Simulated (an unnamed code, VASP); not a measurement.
# Li: VASP beside the unnamed code

Contents of INCAR:

```
ALGO     = Normal         # electronic algorithm
EDIFF    = 1E-6           # SCF threshold, eV
ENCUT    = 750            # plane-wave cutoff, eV
GGA      = PE             # functional
GGA_COMPAT= False        
ISIF     = 2              # what is computed and relaxed
ISMEAR   = 0              # smearing method
LASPH    = True           # aspherical terms in the spheres
LCHARG   = False          # write CHGCAR
LREAL    = False          # projectors in reciprocal space
LWAVE    = False          # write WAVECAR
NBANDS   = 14             # bands
NELM     = 120            # most SCF steps
PREC     = Accurate       # precision mode
SIGMA    = 0.1            # smearing width, eV
```

The input KPOINTS:

```
k-points
0
Gamma
  6 6 2
```

Contents of POSCAR:

```
Li
1.0
    3.0343856762      0.0000000000      0.0000000000
   -1.5171928381      2.6278550805      0.0000000000
    0.0000000000      0.0000000000     10.2162076700
Li
4
Direct
    0.2450000000      0.9910000000      0.6120000000
    0.5783333333      1.6576666667      0.8620000000
    0.2450000000      0.9910000000      1.1120000000
    0.9116666667      1.3243333333      1.3620000000
```

Input for the unnamed code:

```yaml
crystal:
  lattice:
    - [3.0343856762, 0.0, 0.0]
    - [-1.5171928381, 2.6278550805, 0.0]
    - [0.0, 0.0, 10.21620767]
  atoms:
    - { symbol: Li, position: [0.245, 0.991, 0.612] }
    - { symbol: Li, position: [0.5783333333, 1.6576666667, 0.862] }
    - { symbol: Li, position: [0.245, 0.991, 1.112] }
    - { symbol: Li, position: [0.9116666667, 1.3243333333, 1.362] }
basis:
  ecutwfc: 420
kpoints:
  mp_grid: { grid: [6, 6, 2] }
hamiltonian:
  xc: pbe
  dispersion: none
scf:
  occupations: { method: gaussian, width: 0.1 }
  max_iter: 300
output:
  forces: true
  stress: true
  eigenvalues: true
```

Alike in both runs: task single point; functional PBE; k mesh 6 × 6 × 2; occupations gaussian, width 0.1 eV; no spin polarisation.

|  | VASP | unnamed code |
| --- | --- | --- |
| version | VASP 6.6.1 | unnamed code |
| potentials or method | VASP PAW PBE potentials, release 64 (Li_sv) | scalar-relativistic, plane waves, PAW |
| plane-wave cutoff (eV) | 750 | 420 |
| valence electrons in the cell | 12 | 12 |

```tsv
	VASP	unnamed code	unnamed code less VASP
gap on the k mesh at the Fermi level (eV)	none	none	-
pressure (GPa)	-0.2	-0.1	+0.13
traceless stress, the component that is largest in VASP (GPa)	-1.68	-1.68	+0.001
```

A gap of «none» marks a metal or a gap that the smearing closes.

The k mesh is coarse, so the values compare programs but aren't converged.

Time and hardware:

- unnamed code: 1.6 s of wall time on 1 thread (processor not recorded), started by `dft run input.yaml --threads 1 --pin off --max-ram 1331MiB --backend cpu --events-out ev --progress --plain --runs-dir out`.

Each run was timed once on a shared host, so it is rough. A time includes anything else that the run computed. The unnamed code was a development build. These times show the scale of the cost.
